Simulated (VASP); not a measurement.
# MnSn3 (Fm-3m) in VASP: notebook

Runs on MnSn3. Level: PBEsol. Tasks: single point.

All numbers are computed with VASP 6.6.1; they aren't measurements. Logs are shortened: lines on timing, memory, paths and dates and some standing lists are left out, and cuts for length are marked.

**1. The cell of the first run**

It takes space group Fm-3m (No. 225, cubic). Conventional cell: a = 7.192 Å, b = 7.192 Å, c = 7.192 Å, α = 90.00°, β = 90.00°, γ = 90.00°. Sn (site symmetry -43m) has 10 Sn at 3.11 to 3.60 Å and 4 Mn at 3.11 Å within 4.1 Å. Sn (site symmetry m-3m) has 8 Sn at 3.11 Å and 6 Mn at 3.60 Å within 4.1 Å. Mn (site symmetry m-3m) has 14 Sn at 3.11 to 3.60 Å within 4.1 Å.

**2. Single point, PBEsol, collinear spin, ferromagnetic start**

File INCAR:

```
ALGO = Normal
EDIFF = 1E-7
ENCUT = 520
GGA = PS
ISIF = 2
ISMEAR = 0
ISPIN = 2
LASPH = True
LCHARG = True
LELF = True
LMAXMIX = 4
LORBIT = 11
LREAL = False
LVHAR = True
LWAVE = False
MAGMOM = 0 0 0 0.5
NBANDS = 40
NELM = 150
PREC = Accurate
SIGMA = 0.1
```

File KPOINTS:

```
k-points
0
Gamma
  10 10 10
```

File POSCAR:

```
MnSn3
1.0
    0.0000000000      3.5962028443      3.5962028443
    3.5962028443      0.0000000000      3.5962028443
    3.5962028443      3.5962028443      0.0000000000
Sn Mn
3 1
Direct
    0.2500000000      0.2500000000      0.2500000000
    0.7500000000      0.7500000000      0.7500000000
    0.5000000000      0.5000000000      0.5000000000
    0.0000000000      0.0000000000      0.0000000000
```

Potentials or basis: VASP PAW PBE potentials, release 64 (Sn_d, Mn_pv).

Command:

```
> cat potpaw_PBE.64/Sn_d/POTCAR potpaw_PBE.64/Mn_pv/POTCAR > POTCAR
> mpirun -np 1 vasp_std > vasp.out
```

OUTCAR:

```text
EDIFF = 1E-7
   ENCUT = 520
   GGA = PS
   ISIF = 2
   ISMEAR = 0
   ISPIN = 2
   LASPH = True
   LORBIT = 11
   LREAL = False
   NELM = 150
   PREC = Accurate

 ion  position               nearest neighbor table
   1  0.250  0.250  0.250-   4 3.11   4 3.11   4 3.11   3 3.11   4 3.11   3 3.11   3 3.11   3 3.11
                             2 3.60   2 3.60   2 3.60   2 3.60   2 3.60   2 3.60
   2  0.750  0.750  0.750-   3 3.11   3 3.11   3 3.11   3 3.11   4 3.11   4 3.11   4 3.11   4 3.11
                             1 3.60   1 3.60   1 3.60   1 3.60   1 3.60   1 3.60
   3  0.500  0.500  0.500-   1 3.11   1 3.11   1 3.11   1 3.11   2 3.11   2 3.11   2 3.11   2 3.11

   4  0.000  0.000  0.000-   2 3.11   2 3.11   2 3.11   1 3.11   2 3.11   1 3.11   1 3.11   1 3.11

  LATTYP: Found a face centered cubic cell.
 ALAT       =     7.1924056886

  Lattice vectors:

 A1 = (   0.0000000000,   3.5962028443,   3.5962028443)
 A2 = (   3.5962028443,   0.0000000000,   3.5962028443)
 A3 = (   3.5962028443,   3.5962028443,   0.0000000000)

Analysis of symmetry for initial positions (statically):
=====================================================================
 Subroutine PRICEL returns:
 Original cell was already a primitive cell.

 Routine SETGRP: Setting up the symmetry group for a
 face centered cubic supercell.

 Subroutine GETGRP returns: Found 48 space group operations
 (whereof 48 operations were pure point group operations)
 out of a pool of 48 trial point group operations.

The static configuration has the point symmetry O_h .

Analysis of symmetry for dynamics (positions and initial velocities):
=====================================================================
 Subroutine PRICEL returns:
 Original cell was already a primitive cell.

 Routine SETGRP: Setting up the symmetry group for a
 face centered cubic supercell.

 Subroutine GETGRP returns: Found 48 space group operations
 (whereof 48 operations were pure point group operations)
 out of a pool of 48 trial point group operations.

The dynamic configuration has the point symmetry O_h .

Analysis of structural, dynamic, and magnetic symmetry:
=====================================================================
 Subroutine PRICEL returns:
 Original cell was already a primitive cell.

 Routine SETGRP: Setting up the symmetry group for a
 face centered cubic supercell.

 Subroutine GETGRP returns: Found 48 space group operations
 (whereof 48 operations were pure point group operations)
 out of a pool of 48 trial point group operations.

The overall configuration has the point symmetry O_h .

 Subroutine INISYM returns: Found 48 space group operations
 (whereof 48 operations are pure point group operations),
 and found     1 'primitive' translations

----------------------------------------------------------------------------------------

                                     Primitive cell

  volume of cell :      93.0170

  direct lattice vectors                    reciprocal lattice vectors
     0.000000000  3.596202844  3.596202844    -0.139035539  0.139035539  0.139035539
     3.596202844  0.000000000  3.596202844     0.139035539 -0.139035539  0.139035539
     3.596202844  3.596202844  0.000000000     0.139035539  0.139035539 -0.139035539

  length of vectors
     5.085798835  5.085798835  5.085798835     0.240816617  0.240816617  0.240816617

  position of ions in fractional coordinates (direct lattice)
     0.250000000  0.250000000  0.250000000
     0.750000000  0.750000000  0.750000000
     0.500000000  0.500000000  0.500000000
     0.000000000  0.000000000  0.000000000

  ion indices of the primitive-cell ions
   primitive index   ion index
                 1           1
                 2           2
                 3           3
                 4           4

----------------------------------------------------------------------------------------

 KPOINTS: k-points

Automatic generation of k-mesh.
 Grid dimensions read from file:
 generate k-points for:   10   10   10

 Generating k-lattice:

  Cartesian coordinates                     Fractional coordinates (reciprocal lattice)
    -0.013903554  0.013903554  0.013903554     0.100000000  0.000000000  0.000000000
     0.013903554 -0.013903554  0.013903554     0.000000000  0.100000000  0.000000000
     0.013903554  0.013903554 -0.013903554     0.000000000  0.000000000  0.100000000

  Length of vectors
     0.024081662  0.024081662  0.024081662

  Shift w.r.t. Gamma in fractional coordinates (k-lattice)
     0.000000000  0.000000000  0.000000000

 Subroutine IBZKPT returns following result:
 ===========================================

 Found     47 irreducible k-points:

 Following reciprocal coordinates:
            Coordinates               Weight
  0.000000  0.000000  0.000000      1.000000
  0.100000  0.000000  0.000000      8.000000
  0.200000  0.000000  0.000000      8.000000
  0.300000  0.000000  0.000000      8.000000
  0.400000  0.000000  0.000000      8.000000
  0.500000  0.000000  0.000000      4.000000
[... 16 lines left out ...]
  0.300000  0.300000  0.000000      6.000000
  0.400000  0.300000  0.000000     24.000000
 [... further k-points ...]
   k-points           NKPTS =     47   k-points in BZ     NKDIM =     47   number of bands    NBANDS=     40
   number of dos      NEDOS =    301   number of ions     NIONS =      4
   total plane-waves  NPLWV =  64000
   dimension x,y,z NGX =    40 NGY =   40 NGZ =   40
   dimension x,y,z NGXF=    80 NGYF=   80 NGZF=   80
   ions per type =               3   1
   NGX,Y,Z   is equivalent  to a cutoff of  13.08, 13.08, 13.08 a.u.
   NGXF,Y,Z  is equivalent  to a cutoff of  26.15, 26.15, 26.15 a.u.
 SYSTEM =  unknown system
   PREC   = accura    normal or accurate (medium, high low for compatibility)
   ISTART =      0    job   : 0-new  1-cont  2-samecut
   ICHARG =      2    charge: 1-file 2-atom 10-const
   ISPIN  =      2    spin polarized calculation?
   LNONCOLLINEAR =      F non collinear calculations
   LSORBIT =      F    spin-orbit coupling
   LASPH  =      T    aspherical Exc in radial PAW
   ENCUT  =  520.0 eV  38.22 Ry    6.18 a.u.   9.46  9.46  9.46*2*pi/ulx,y,z
   NELM   =    150;   NELMIN=  2; NELMDL= -5     # of ELM steps
   EDIFF  = 0.1E-06   stopping-criterion for ELM
   LREAL  =      F    real-space projection
   EDIFFG = 0.1E-05   stopping-criterion for IOM
   NSW    =      0    number of steps for IOM
   IBRION =     -1    ionic relax: 0-MD 1-quasi-New 2-CG
   NFREE  =      0    steps in history (QN), initial steepest desc. (CG)
   ISIF   =      2    stress and relaxation
   ISYM   =      2    0-nonsym 1-usesym 2-fastsym
   POTIM  = 0.5000    time-step for ionic-motion
   TEBEG  =    0.0;   TEEND  =   0.0 temperature during run
   PSTRESS=    0.0 pullay stress
   NELECT =      55.0000    total number of electrons
   NUPDOWN=      -1.0000    fix difference up-down
   EMIN   =  10.00;   EMAX   =-10.00  energy-range for DOS
   EFERMI =   0.00;   METHOD = LEGACY
   ISMEAR =     0;   SIGMA  =   0.10  broadening in eV -4-tet -1-fermi 0-gaus
   EFERMI_NEDOS =   21; number of points for ismear=-14 and -15
   IALGO  =     38    algorithm
   IMIX   =      4    mixing-type and parameters
     AMIX     =   0.40;   BMIX     =  1.00
     AMIX_MAG =   1.60;   BMIX_MAG =  1.00
  volume/ion in A,a.u.               =      23.25       156.93
  Fermi-wavevector in a.u.,A,eV,Ry     =   1.374068  2.596612 25.688654  1.888063
  Thomas-Fermi vector in A             =   2.499528
   LORBIT       =     11    0 simple, 1 ext, 2 COOP (PROOUT), +10 PAW based schemes
   GGA     = PS    functional components
   LHFCALC =     F    Hartree Fock is set to
   AEXX    =    0.0000 exact exchange contribution
   IVDW    =     0    specifies the selected vdW correction
   LEPSILON=     F    determine dielectric tensor
   LRPA    =     F    only Hartree local field effects (RPA)
 spin polarized calculation
 Gauss-broadening in eV      SIGMA  =   0.10
  energy-cutoff  :      520.00
  volume of cell :       93.02
 maximum number of plane-waves:      2533
 NGX is ok and might be reduce to    40
   NGX = 19   NGY = 19   NGZ = 19

 number of electron      55.0000019 magnetization       0.0863859

 number of electron      55.0000019 magnetization      -0.1114966

 Free energy of the ion-electron system (eV)
  ---------------------------------------------------
  ext. energy  EPLUGINS =         0.00000000
  ---------------------------------------------------
  free energy    TOTEN  =       -19.61551307 eV

  energy without entropy =      -19.57120299  energy(sigma->0) =      -19.59335803

 E-fermi :   7.9776     XC(G=0): -10.9735

 val. band max:        7.9720919553   @ k =  -0.4000   0.2000   0.0000
 cond. band min:       7.9801681920   @ k =  -0.4000   0.3000   0.1000
 fundamental gap:      0.0080762368
 Fermi energy:         7.9775871882

 spin component 1

 k-point     1 :       0.0000    0.0000    0.0000
  band No.  band energies     occupation
      1     -39.1463      1.00000
      2     -39.1463      1.00000
      3     -39.1463      1.00000
      4     -13.4043      1.00000
      5     -13.4043      1.00000
      6     -13.4043      1.00000
[... 997 lines left out ...]
     38      15.0892      0.00000
     39      15.4678      0.00000

 [... further k-points ...]

 spin component 2

 k-point     1 :       0.0000    0.0000    0.0000
  band No.  band energies     occupation
      1     -39.3094      1.00000
      2     -39.3094      1.00000
      3     -39.3094      1.00000
      4     -13.4033      1.00000
      5     -13.4033      1.00000
      6     -13.4033      1.00000
[... 997 lines left out ...]
     38      15.0955      0.00000
     39      15.4625      0.00000

 [... further k-points ...]

 [bands above 39 left out]

------------------------ aborting loop because EDIFF is reached ----------------------------------------

  FORCE on cell =-STRESS in cart. coord.  units (eV):
  Direction    XX          YY          ZZ          XY          YZ          ZX
  --------------------------------------------------------------------------------------
  -------------------------------------------------------------------------------------
  Total       -4.0895786     -4.0895786     -4.0895786      0.0000000     -0.0000000      0.0000000
  in kB      -70.4411773    -70.4411773    -70.4411773      0.0000000     -0.0000000      0.0000000
  external PRESSURE =     -70.4411773 kB  Pullay stress =       0.0000000 kB

 VOLUME and BASIS-vectors are now :
 -----------------------------------------------------------------------------
  energy-cutoff  :      520.00
  volume of cell :       93.02
      direct lattice vectors                 reciprocal lattice vectors
     0.000000000  3.596202844  3.596202844    -0.139035539  0.139035539  0.139035539
     3.596202844  0.000000000  3.596202844     0.139035539 -0.139035539  0.139035539
     3.596202844  3.596202844  0.000000000     0.139035539  0.139035539 -0.139035539

 POSITION                                       TOTAL-FORCE (eV/Angst)
 -----------------------------------------------------------------------------------
      1.79810      1.79810      1.79810        -0.000000     -0.000000     -0.000000
      5.39430      5.39430      5.39430         0.000000      0.000000     -0.000000
      3.59620      3.59620      3.59620         0.000000     -0.000000      0.000000
      0.00000      0.00000      0.00000         0.000000     -0.000000      0.000000
 -----------------------------------------------------------------------------------
    total drift:                               -0.000000      0.000000      0.000000

  FREE ENERGIE OF THE ION-ELECTRON SYSTEM (eV)
  ---------------------------------------------------
  free  energy   TOTEN  =       -19.6155130731 eV

  energy  without entropy=      -19.5712029859  energy(sigma->0) =      -19.59335803

 total charge

# of ion       s       p       d       tot
------------------------------------------
    1        1.233   0.961   9.994  12.188
    2        1.233   0.961   9.994  12.188
    3        1.302   0.902  10.007  12.211
    4        0.240   6.100   5.110  11.450
--------------------------------------------------
tot          4.007   8.925  35.105  48.036

 magnetization (x)

# of ion       s       p       d       tot
------------------------------------------
    1        0.000   0.015  -0.001   0.014
    2        0.000   0.015  -0.001   0.014
    3        0.005  -0.008   0.002  -0.001
    4        0.000  -0.000  -0.156  -0.156
--------------------------------------------------
tot          0.006   0.021  -0.156  -0.129
```

Wall time 8.9 min (1 thread of Intel Xeon Platinum 8488C (Sapphire Rapids), shared host); peak memory 0.46 GiB.

What came out:

```
Free energy                                           : -19.6155 eV
Pressure                                              : -7.0 GPa
Net moment                                            : -0.11 μB per cell
Site moments                                          : Sn +0.01, -0.00 (each value once); Mn -0.16 μB
Valence electrons inside the program's atomic spheres : Sn 12.19, 12.21 (each value once); Mn 11.45
```

Caveat: the cell stands under tension; the PAW data sets were made with another functional, which shifts forces and pressure a little; spin-orbit coupling is left out, which moves the levels of the heavy elements.

**3. Single point, PBEsol**

File INCAR:

```
SYSTEM = MnSn3
PREC = Accurate
ENCUT = 520
EDIFF = 1E-6
ISMEAR = 0
SIGMA = 0.1
LREAL = .False.
LASPH = .True.
NELM = 100
ALGO = Fast
ISIF = 2
LWAVE = .False.
LCHARG = .True.
GGA = PS
LELF = .True.
LVHAR = .True.
NBANDS = 36
```

File KPOINTS:

```
Automatic mesh
0
Gamma
  10 10 10
  0 0 0
```

POSCAR is that of step 2.

Potentials or basis: VASP PAW PBE potentials, release 64 (Sn_d, Mn_pv).

Command:

```
> cat potpaw_PBE.64/Sn_d/POTCAR potpaw_PBE.64/Mn_pv/POTCAR > POTCAR
> mpirun -np 1 vasp_std > vasp.out
```

It took 4 min on 1 thread of AMD EPYC 7R13 (Zen 3), shared host; peak memory 0.29 GiB.

The run converged. Its results:

```
Free energy            : -19.6143 eV
Pressure               : -7.2 GPa
Band gap on the k mesh : zero (an odd number of electrons rules out a gap without spin polarisation)
```

Levels at points of the mesh, in eV from the Fermi level:
| k point | band 24 | band 25 | band 26 | band 27 | band 28 | band 29 | band 30 | band 31 | band 32 | band 33 |
| --- | --- | --- | --- | --- | --- | --- | --- | --- | --- | --- |
| (0.00, 0.00, 0.00) | -2.14 | -0.78 | -0.78 | -0.78 | -0.32 | -0.32 | 1.47 | 1.47 | 1.47 | 1.90 |
| (0.50, 0.00, 0.00) | -1.56 | -0.76 | -0.76 | -0.34 | -0.34 | 0.71 | 0.79 | 0.79 | 3.19 | 3.99 |
| (0.50, 0.50, 0.00) | -2.37 | -0.38 | -0.38 | -0.17 | 0.11 | 0.48 | 3.80 | 4.08 | 4.08 | 4.81 |

Caveat: the cell stands under tension; the PAW data sets were made with another functional, which shifts forces and pressure a little; spin-orbit coupling is left out, which moves the levels of the heavy elements; the run has no spin polarisation. Spin polarisation is off, so any magnetic state and its effect on volume and gap are missing.

**4. Single point, PBEsol, collinear spin, ferromagnetic start**

This run uses another cell than the first one, of 19.55 Å³/atom.

File INCAR:

```
SYSTEM = MnSn3
PREC = Accurate
ENCUT = 520
EDIFF = 1E-6
ISMEAR = 0
SIGMA = 0.1
LREAL = .FALSE.
LASPH = .TRUE.
NELM = 150
ALGO = Fast
ISIF = 2
LWAVE = .FALSE.
LCHARG = .TRUE.
ISPIN = 2
MAGMOM = 0 0 0 4
LORBIT = 11
LMAXMIX = 4
GGA = PS
LELF = .TRUE.
LVHAR = .TRUE.
NBANDS = 40
```

File KPOINTS:

```
regular mesh
0
G
  6 6 6
  0 0 0
```

File POSCAR:

```
MnSn3
1.0
    0.0000000000      3.3941074405      3.3941074405
    3.3941074405      0.0000000000      3.3941074405
    3.3941074405      3.3941074405      0.0000000000
Sn Mn
3 1
Direct
    0.2500000000      0.2500000000      0.2500000000
    0.7500000000      0.7500000000      0.7500000000
    0.5000000000      0.5000000000      0.5000000000
    0.0000000000      0.0000000000      0.0000000000
```

Command:

```
> cat potpaw_PBE.64/Sn_d/POTCAR potpaw_PBE.64/Mn_pv/POTCAR > POTCAR
> mpirun -np 1 vasp_std > vasp.out
```

Run time: 2.5 min. Hardware: 1 thread of AMD EPYC 7R13 (Zen 3), shared host; peak memory 0.25 GiB.

Results (log left out):

| Property | Result |
| --- | --- |
| Free energy | -20.4626 eV |
| Pressure | 14.1 GPa |
| Net moment | 3.12 μB per cell |
| Site moments | Sn -0.09, -0.03 (each value once); Mn +3.24 μB |
| Valence electrons inside the program's atomic spheres | Sn 12.41, 12.42 (each value once); Mn 11.53 |

Levels at points of the mesh, in eV from the Fermi level:
Spin up:
| k point | band 26 | band 27 | band 28 | band 29 | band 30 | band 31 | band 32 | band 33 |
| --- | --- | --- | --- | --- | --- | --- | --- | --- |
| (0.00, 0.00, 0.00) | -2.30 | -1.35 | -1.35 | -1.35 | 0.42 | 0.42 | 0.42 | 1.40 |
| (0.50, 0.00, 0.00) | -2.38 | -1.50 | -1.50 | -0.70 | -0.70 | -0.25 | 3.76 | 4.30 |
| (0.50, 0.50, 0.00) | -2.32 | -2.32 | -1.90 | -1.16 | 4.37 | 4.37 | 4.63 | 5.07 |
Spin down:
```csv
k point,band 23,band 24,band 25,band 26,band 27,band 28,band 29,band 30
"(0.00, 0.00, 0.00)",-2.86,-2.24,-1.37,-1.37,-1.37,0.29,0.29,1.65
"(0.50, 0.00, 0.00)",-3.62,-1.74,-1.44,-1.44,0.11,0.11,1.71,1.85
"(0.50, 0.50, 0.00)",-5.17,-2.80,0.00,0.00,0.59,1.18,1.47,4.60
```

Caveat: the cell stands under pressure; the PAW data sets were made with another functional, which shifts forces and pressure a little; spin-orbit coupling is left out, which moves the levels of the heavy elements.

**5. Overview**

```csv
spin,cell,k mesh,gap on the mesh (eV),pressure (GPa),moment (μB)
"collinear, ferromagnetic start","a = 5.086 Å, angles 60.0°, 4 atoms",10 × 10 × 10,none,-7.0,0.11
off,"a = 5.086 Å, angles 60.0°, 4 atoms",10 × 10 × 10,none,-7.2,-
"collinear, ferromagnetic start","a = 4.800 Å, angles 60.0°, 4 atoms",6 × 6 × 6,none,14.1,3.12
```

Alike in all rows: task single point; level PBEsol; potentials or basis VASP PAW PBE potentials, release 64 (Sn_d, Mn_pv); cutoff (eV) 520; smearing gaussian 0.1 eV.

Caveats: the PAW data sets were made with another functional, which shifts forces and pressure a little; spin-orbit coupling is left out, which moves the levels of the heavy elements; the cell stands under tension (at least some runs); the cell stands under pressure (at least some runs).

Total energies depend on the potentials used, so only differences within one code and one set of settings carry meaning.

The gap in the log of VASP goes by the Fermi energy; the results here count the filled bands.